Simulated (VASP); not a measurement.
# Mg8HO8 (a cell with a defect) in VASP: further runs

Mg8HO8 (a cell with a defect) is run at these levels: PBE; tasks: single point.

Everything below comes from runs of VASP 6.6.1. Logs are shortened: lines on timing, memory, paths and dates and some standing lists are left out, and cuts for length are marked.

## (1) The cell of the first run

The cell holds a defect, 17 atoms: a = 5.978 Å, b = 5.978 Å, c = 5.978 Å, α = 60.00°, β = 60.00°, γ = 60.00°.

## (2) Single point, PBE

INCAR

```
PREC     = Accurate       # precision mode
ENCUT    = 520            # plane-wave cutoff, eV
EDIFF    = 1E-6           # SCF threshold, eV
ISMEAR   = 0              # smearing method
SIGMA    = 0.05           # smearing width, eV
LREAL    = Auto         
LASPH    = True           # aspherical terms in the spheres
NELM     = 60             # most SCF steps
ALGO     = Normal         # electronic algorithm
ISIF     = 2              # what is computed and relaxed
LWAVE    = False          # write WAVECAR
LCHARG   = False          # write CHGCAR
GGA      = PE             # functional
NBANDS   = 46             # bands
NELECT   = 64.0
```

KPOINTS

```
regular mesh
0
Gamma
  2 2 2
```

POSCAR

```
Mg8HO8
1.0
    0.0000000000      4.2270000000      4.2270000000
    4.2270000000      0.0000000000      4.2270000000
    4.2270000000      4.2270000000      0.0000000000
Mg O H
8 8 1
Direct
    0.0256036196      0.0218700024     -0.0138735510
   -0.0109854507      0.0106443104      0.5057905134
   -0.0061949373      0.5128218595     -0.0059848592
   -0.0027167022      0.5115896617      0.5018967353
    0.4607920511      0.0220423468     -0.0136103620
    0.4870017743      0.0187081855      0.5020405725
    0.4934131772      0.5054162527      0.0025026023
    0.4838398391      0.5115876508      0.5018717767
    0.2360641117      0.2625436480      0.2521284599
    0.2409795363      0.2714427490      0.7412142181
    0.2412859002      0.7623765082      0.2496000710
    0.2463959073      0.7604664064      0.7494808375
    0.7438761533      0.2625832742      0.2521418264
    0.7406147386      0.2394406198      0.7740128933
    0.7404873433      0.7712058197      0.2423371185
    0.7382030991      0.7605042583      0.7495177431
    0.7269655784     -0.0496178141      0.0902977289
```

Potentials or basis: VASP PAW PBE potentials, release 64 (Mg, O, H).

Command:

```
$ cat potpaw_PBE.64/Mg/POTCAR potpaw_PBE.64/O/POTCAR potpaw_PBE.64/H/POTCAR > POTCAR
$ mpirun -np 1 vasp_std > vasp.out
```

OUTCAR:

```text
PREC = Accurate
   ENCUT = 520
   EDIFF = 1E-6
   ISMEAR = 0
   LREAL = Auto
   LASPH = True
   NELM = 60
   ISIF = 2
   GGA = PE
   NELECT = 64.0

 ion  position               nearest neighbor table
   1  0.026  0.022  0.986-  17 1.77  10 1.97  11 2.03  12 2.11  14 2.12  13 2.15  15 2.27   5 2.60
                             6 2.83   3 2.87   4 2.92   7 2.95   2 2.97   2 3.02   7 3.04   4 3.07
   2  0.989  0.011  0.506-  14 2.10  13 2.11   9 2.11  16 2.12  12 2.12  11 2.13   3 2.95   5 2.97
                             4 2.97   8 2.97   1 2.97   6 2.99   6 2.99   8 3.01   4 3.01   1 3.02
   3  0.994  0.513  0.994-  10 2.09  16 2.11  13 2.11  12 2.11   9 2.12  15 2.14   5 2.87   1 2.87
                             4 2.94   8 2.94   2 2.95   7 2.99   7 2.99   2 3.03   8 3.04   4 3.04
   4  0.997  0.512  0.502-  10 2.04  11 2.09  16 2.10   9 2.11  15 2.18  14 2.24   8 2.91   1 2.92
                             3 2.94   6 2.94   2 2.97   7 2.98   7 3.00   2 3.01   6 3.04   3 3.04
   5  0.461  0.022  0.986-  17 1.77  10 1.97  11 2.03  16 2.11  14 2.12   9 2.15  15 2.27   1 2.60
                             6 2.83   3 2.87   8 2.92   7 2.95   2 2.97   2 3.02   7 3.04   8 3.07
   6  0.487  0.019  0.502-  10 2.08  16 2.11  12 2.11  13 2.12   9 2.12  15 2.14   1 2.83   5 2.83
                             8 2.94   4 2.94   7 2.95   2 2.99   2 2.99   7 3.03   4 3.04   8 3.04
   7  0.493  0.505  0.003-  14 2.09  16 2.11  12 2.11  13 2.11   9 2.11  11 2.13   6 2.95   1 2.95
                             5 2.95   8 2.98   4 2.98   3 2.99   3 2.99   4 3.00   8 3.00   6 3.03
   8  0.484  0.512  0.502-  10 2.04  11 2.09  12 2.10  13 2.11  15 2.18  14 2.24   4 2.91   5 2.92
                             3 2.94   6 2.94   2 2.97   7 2.98   7 3.00   2 3.01   6 3.04   3 3.04
   9  0.236  0.263  0.252-   2 2.11   4 2.11   7 2.11   3 2.12   6 2.12   5 2.15
  10  0.241  0.271  0.741-   1 1.97   5 1.97   8 2.04   4 2.04   6 2.08   3 2.09
  11  0.241  0.762  0.250-   1 2.03   5 2.03   4 2.09   8 2.09   7 2.13   2 2.13
  12  0.246  0.760  0.749-   8 2.10   6 2.11   1 2.11   7 2.11   3 2.11   2 2.12
  13  0.744  0.263  0.252-   2 2.11   8 2.11   7 2.11   3 2.11   6 2.12   1 2.15
  14  0.741  0.239  0.774-   7 2.09   2 2.10   1 2.12   5 2.12   4 2.24   8 2.24
  15  0.740  0.771  0.242-  17 1.00   3 2.14   6 2.14   8 2.18   4 2.18   5 2.27   1 2.27
  16  0.738  0.761  0.750-   4 2.10   6 2.11   7 2.11   3 2.11   5 2.11   2 2.12
  17  0.727  0.950  0.090-  15 1.00   5 1.77   1 1.77

  LATTYP: Found a face centered cubic cell.
 ALAT       =     8.4540000000

  Lattice vectors:

 A1 = (   0.0000000000,   4.2270000000,   4.2270000000)
 A2 = (   4.2270000000,   0.0000000000,   4.2270000000)
 A3 = (   4.2270000000,   4.2270000000,   0.0000000000)

Analysis of symmetry for initial positions (statically):
=====================================================================
 Subroutine PRICEL returns:
 Original cell was already a primitive cell.

 Routine SETGRP: Setting up the symmetry group for a
 face centered cubic supercell.

 Subroutine GETGRP returns: Found  1 space group operations
 (whereof  1 operations were pure point group operations)
 out of a pool of 48 trial point group operations.

The static configuration has the point symmetry C_1 .

Analysis of symmetry for dynamics (positions and initial velocities):
=====================================================================
 Subroutine PRICEL returns:
 Original cell was already a primitive cell.

 Routine SETGRP: Setting up the symmetry group for a
 face centered cubic supercell.

 Subroutine GETGRP returns: Found  1 space group operations
 (whereof  1 operations were pure point group operations)
 out of a pool of 48 trial point group operations.

The dynamic configuration has the point symmetry C_1 .

 Subroutine INISYM returns: Found  1 space group operations
 (whereof  1 operations are pure point group operations),
 and found     1 'primitive' translations

----------------------------------------------------------------------------------------

                                     Primitive cell

  volume of cell :     151.0521

  direct lattice vectors                    reciprocal lattice vectors
     0.000000000  4.227000000  4.227000000    -0.118287201  0.118287201  0.118287201
     4.227000000  0.000000000  4.227000000     0.118287201 -0.118287201  0.118287201
     4.227000000  4.227000000  0.000000000     0.118287201  0.118287201 -0.118287201

  length of vectors
     5.977880728  5.977880728  5.977880728     0.204879443  0.204879443  0.204879443

  position of ions in fractional coordinates (direct lattice)
     0.025603620  0.021870002  0.986126449
[... 48 lines left out ...]
    -0.059143601  0.059143601  0.059143601     0.500000000  0.000000000  0.000000000
     0.059143601 -0.059143601  0.059143601     0.000000000  0.500000000  0.000000000
     0.059143601  0.059143601 -0.059143601     0.000000000  0.000000000  0.500000000

  Length of vectors
     0.102439721  0.102439721  0.102439721

  Shift w.r.t. Gamma in fractional coordinates (k-lattice)
     0.000000000  0.000000000  0.000000000

 Subroutine IBZKPT returns following result:
 ===========================================

 Found      8 irreducible k-points:

 Following reciprocal coordinates:
            Coordinates               Weight
  0.000000  0.000000  0.000000      1.000000
  0.500000  0.000000  0.000000      1.000000
  0.000000  0.500000  0.000000      1.000000
  0.000000  0.000000  0.500000      1.000000
  0.500000  0.500000  0.500000      1.000000
  0.500000  0.500000  0.000000      1.000000
  0.000000  0.500000  0.500000      1.000000
  0.500000  0.000000  0.500000      1.000000
   k-points           NKPTS =      8   k-points in BZ     NKDIM =      8   number of bands    NBANDS=     46
   number of dos      NEDOS =    301   number of ions     NIONS =     17
   total plane-waves  NPLWV = 110592
   dimension x,y,z NGX =    48 NGY =   48 NGZ =   48
   dimension x,y,z NGXF=    96 NGYF=   96 NGZF=   96
   ions per type =               8   8   1
   NGX,Y,Z   is equivalent  to a cutoff of  13.35, 13.35, 13.35 a.u.
   NGXF,Y,Z  is equivalent  to a cutoff of  26.70, 26.70, 26.70 a.u.
 SYSTEM =  unknown system
   PREC   = accura    normal or accurate (medium, high low for compatibility)
   ISTART =      0    job   : 0-new  1-cont  2-samecut
   ICHARG =      2    charge: 1-file 2-atom 10-const
   ISPIN  =      1    spin polarized calculation?
   LNONCOLLINEAR =      F non collinear calculations
   LSORBIT =      F    spin-orbit coupling
   LASPH  =      T    aspherical Exc in radial PAW
   ENCUT  =  520.0 eV  38.22 Ry    6.18 a.u.  11.11 11.11 11.11*2*pi/ulx,y,z
   NELM   =     60;   NELMIN=  2; NELMDL= -5     # of ELM steps
   EDIFF  = 0.1E-05   stopping-criterion for ELM
   LREAL  =      T    real-space projection
   EDIFFG = 0.1E-04   stopping-criterion for IOM
   NSW    =      0    number of steps for IOM
   IBRION =     -1    ionic relax: 0-MD 1-quasi-New 2-CG
   NFREE  =      0    steps in history (QN), initial steepest desc. (CG)
   ISIF   =      2    stress and relaxation
   ISYM   =      2    0-nonsym 1-usesym 2-fastsym
   POTIM  = 0.5000    time-step for ionic-motion
   TEBEG  =    0.0;   TEEND  =   0.0 temperature during run
   PSTRESS=    0.0 pullay stress
   NELECT =      64.0000    total number of electrons
   NUPDOWN=      -1.0000    fix difference up-down
   EMIN   =  10.00;   EMAX   =-10.00  energy-range for DOS
   EFERMI =   0.00;   METHOD = LEGACY
   ISMEAR =     0;   SIGMA  =   0.05  broadening in eV -4-tet -1-fermi 0-gaus
   EFERMI_NEDOS =   21; number of points for ismear=-14 and -15
   IALGO  =     38    algorithm
   IMIX   =      4    mixing-type and parameters
     AMIX     =   0.40;   BMIX     =  1.00
     AMIX_MAG =   1.60;   BMIX_MAG =  1.00
  volume/ion in A,a.u.               =       8.89        59.96
  Fermi-wavevector in a.u.,A,eV,Ry     =   1.229587  2.323582 20.570431  1.511884
  Thomas-Fermi vector in A             =   2.364468
   LORBIT       =      0    0 simple, 1 ext, 2 COOP (PROOUT), +10 PAW based schemes
   GGA     = PE    functional components
   LHFCALC =     F    Hartree Fock is set to
   AEXX    =    0.0000 exact exchange contribution
   IVDW    =     0    specifies the selected vdW correction
   LEPSILON=     F    determine dielectric tensor
   LRPA    =     F    only Hartree local field effects (RPA)
 non-spin polarized calculation
 Gauss-broadening in eV      SIGMA  =   0.05
  energy-cutoff  :      520.00
  volume of cell :      151.05
 maximum number of plane-waves:      4092
 NGX is ok and might be reduce to    48

 number of electron      64.0000008 magnetization

 Free energy of the ion-electron system (eV)
  ---------------------------------------------------
  ext. energy  EPLUGINS =         0.00000000
  ---------------------------------------------------
  free energy    TOTEN  =      -102.03851190 eV

  energy without entropy =     -102.03851190  energy(sigma->0) =     -102.03851190

 E-fermi :   3.5750     XC(G=0): -10.9984

 val. band max:        3.2488403494   @ k =   0.0000   0.0000   0.0000
 cond. band min:       7.4871864645   @ k =   0.0000   0.0000   0.0000
 fundamental gap:      4.2383461151
 Fermi energy:         3.5749985119

 k-point     1 :       0.0000    0.0000    0.0000
  band No.  band energies     occupation
      1     -16.4284      2.00000
      2     -13.7659      2.00000
      3     -12.8961      2.00000
      4     -12.7255      2.00000
      5     -12.4415      2.00000
      6     -12.4338      2.00000
[... 365 lines left out ...]
     43      14.4996      0.00000
     44      14.6221      0.00000
 [bands above 44 left out]

------------------------ aborting loop because EDIFF is reached ----------------------------------------

  FORCE on cell =-STRESS in cart. coord.  units (eV):
  Direction    XX          YY          ZZ          XY          YZ          ZX
  --------------------------------------------------------------------------------------
  -------------------------------------------------------------------------------------
  Total       -3.7017506     -0.0941197     -0.0991851      0.3341538      4.7731001     -0.3270333
  in kB      -39.2636801     -0.9983072     -1.0520356      3.5442980     50.6272557     -3.4687720
  external PRESSURE =     -13.7713410 kB  Pullay stress =       0.0000000 kB

 VOLUME and BASIS-vectors are now :
 -----------------------------------------------------------------------------
  energy-cutoff  :      520.00
  volume of cell :      151.05
      direct lattice vectors                 reciprocal lattice vectors
     0.000000000  4.227000000  4.227000000    -0.118287201  0.118287201  0.118287201
     4.227000000  0.000000000  4.227000000     0.118287201 -0.118287201  0.118287201
     4.227000000  4.227000000  0.000000000     0.118287201  0.118287201 -0.118287201

 POSITION                                       TOTAL-FORCE (eV/Angst)
 -----------------------------------------------------------------------------------
      4.26080      4.27658      0.20067         0.000011     -0.021154      0.027395
      2.18297      6.31854      4.22556        -0.011536     -0.008281      0.014080
      6.36940      8.40252      6.36851        -0.022976      0.005975      0.000705
      4.28401      6.33703      6.37801        -0.009876     -0.005017      0.003687
      4.26264      6.11724      2.04094        -0.005632     -0.028502      0.020869
      2.20121      4.18068      2.13764         0.025111      0.001645     -0.007082
[... 9 lines left out ...]
      6.38286      6.28860      6.33504         0.018752     -0.005885      0.018880
      4.39895      3.45457      7.09015         0.058725      0.090202     -0.088642
 -----------------------------------------------------------------------------------
    total drift:                                0.005916      0.005489     -0.001438

  FREE ENERGIE OF THE ION-ELECTRON SYSTEM (eV)
  ---------------------------------------------------
  free  energy   TOTEN  =      -102.0385119001 eV

  energy  without entropy=     -102.0385119001  energy(sigma->0) =     -102.03851190
```

It took 2.3 min on 1 thread of Intel Xeon 8481C, shared host; peak memory 0.33 GiB.

What came out:

```
Free energy   : -102.0385 eV
Largest force : 0.172 eV/Å
```

Forces in eV/Å, atoms in the order of the input:
```
Mg   0.000 -0.021  0.027
Mg  -0.012 -0.008  0.014
Mg  -0.023  0.006  0.001
Mg  -0.010 -0.005  0.004
Mg  -0.006 -0.029  0.021
Mg   0.025  0.002 -0.007
Mg   0.002 -0.008  0.001
Mg  -0.003 -0.004  0.004
O   -0.024 -0.002  0.018
O   -0.004 -0.020  0.020
O   -0.004 -0.029  0.028
O    0.019 -0.016  0.004
O   -0.030 -0.016  0.000
O    0.000 -0.056  0.055
O   -0.008  0.122 -0.121
O    0.019 -0.006  0.019
H    0.059  0.090 -0.089
```

Caveat: the k points lie up to 0.64 Å⁻¹ apart; the cell carries a net charge on a neutralising background, which shifts energy and pressure; the cell is charged against a uniform background, so pressure and absolute levels hang on convention.

## (3) Single point, PBE

INCAR

```
ALGO = Normal
EDIFF = 1E-6
ENCUT = 520
GGA = PE
ISIF = 2
ISMEAR = 0
LASPH = True
LCHARG = True
LELF = True
LREAL = Auto
LVHAR = True
LWAVE = False
NBANDS = 46
NELECT = 64.0
NELM = 100
PREC = Accurate
SIGMA = 0.05
```

KPOINTS

```
k-points
0
Gamma
  2 2 2
```

POSCAR

```
Mg8HO8
1.0
    0.0000000000      4.2270000000      4.2270000000
    4.2270000000      0.0000000000      4.2270000000
    4.2270000000      4.2270000000      0.0000000000
Mg O H
8 8 1
Direct
    0.0206223090     -0.0054453513      0.0126260942
   -0.0106048025      0.0026289330      0.5037841259
   -0.0152919328      0.5148197303      0.0011178141
   -0.0074804826      0.5112410693      0.5020868228
    0.4570803170     -0.0053457535      0.0127704045
    0.4888862077      0.0112249823      0.4963378282
    0.4820400994      0.5125612728      0.0090923823
    0.4794119943      0.5112057014      0.5021482139
    0.2322963094      0.2607193045      0.2528278921
    0.2368687012      0.2581204164      0.7532753726
    0.2363167731      0.7503262361      0.2621466761
    0.2411646558      0.7590092264      0.7514237048
    0.7394522120      0.2607959546      0.2528938964
    0.7362974923      0.2533159451      0.7598160634
    0.7360318193      0.7817706411      0.2314633310
    0.7335681334      0.7589968062      0.7515645848
    0.7181950556      0.1066954105     -0.0582071209
```

Potentials or basis: VASP PAW PBE potentials, release 64 (Mg, O, H).

Command:

```
$ cat potpaw_PBE.64/Mg/POTCAR potpaw_PBE.64/O/POTCAR potpaw_PBE.64/H/POTCAR > POTCAR
$ mpirun -np 1 vasp_std > vasp.out
```

Run time: 2.3 min. Hardware: 1 thread of Intel Xeon 8481C, shared host; peak memory 0.33 GiB.

The run converged. Its results:

```yaml
Free_energy: -102.0463 eV
Largest_force: 0.172 eV/Å
```

Forces on the atoms (eV/Å):
```
Mg   0.002  0.025 -0.006
Mg  -0.016 -0.026  0.028
Mg  -0.024  0.037 -0.036
Mg  -0.022  0.025 -0.007
Mg   0.000  0.011 -0.025
Mg   0.020 -0.018  0.014
Mg   0.018  0.009 -0.026
Mg  -0.019  0.006 -0.024
O   -0.022  0.008  0.016
O    0.004  0.017 -0.006
O   -0.003  0.029 -0.026
O    0.000  0.018 -0.020
O   -0.025 -0.011 -0.014
O   -0.005 -0.128  0.115
O    0.003  0.050 -0.055
O    0.000  0.018 -0.007
H    0.089 -0.070  0.080
```

Levels at points of the mesh, in eV from the Fermi level:
| k point | band 29 | band 30 | band 31 | band 32 | band 33 | band 34 | band 35 | band 36 |
| --- | --- | --- | --- | --- | --- | --- | --- | --- |
| (0.00, 0.00, 0.00) | -0.65 | -0.37 | -0.34 | -0.31 | 3.91 | 6.35 | 7.46 | 7.50 |
| (0.50, 0.00, 0.00) | -0.68 | -0.63 | -0.60 | -0.56 | 5.56 | 6.71 | 8.24 | 9.02 |
| (0.00, 0.50, 0.00) | -0.69 | -0.64 | -0.58 | -0.56 | 6.20 | 6.62 | 8.27 | 8.92 |
| (0.00, 0.00, 0.50) | -0.72 | -0.63 | -0.61 | -0.52 | 6.31 | 6.62 | 8.24 | 8.98 |
| (0.50, 0.50, 0.50) | -0.67 | -0.62 | -0.60 | -0.57 | 5.56 | 6.71 | 8.24 | 9.02 |
| (0.50, 0.50, 0.00) | -0.91 | -0.88 | -0.84 | -0.74 | 6.96 | 7.44 | 8.40 | 8.79 |
| (0.00, 0.50, 0.50) | -0.78 | -0.76 | -0.71 | -0.64 | 6.32 | 7.64 | 8.40 | 8.70 |
| (0.50, 0.00, 0.50) | -0.91 | -0.88 | -0.84 | -0.74 | 6.96 | 7.44 | 8.40 | 8.79 |

Caveat: the k points lie up to 0.64 Å⁻¹ apart; the cell carries a net charge on a neutralising background, which shifts energy and pressure; the cell is charged against a uniform background, so pressure and absolute levels hang on convention.

(Part 1 of 2 ends here.)
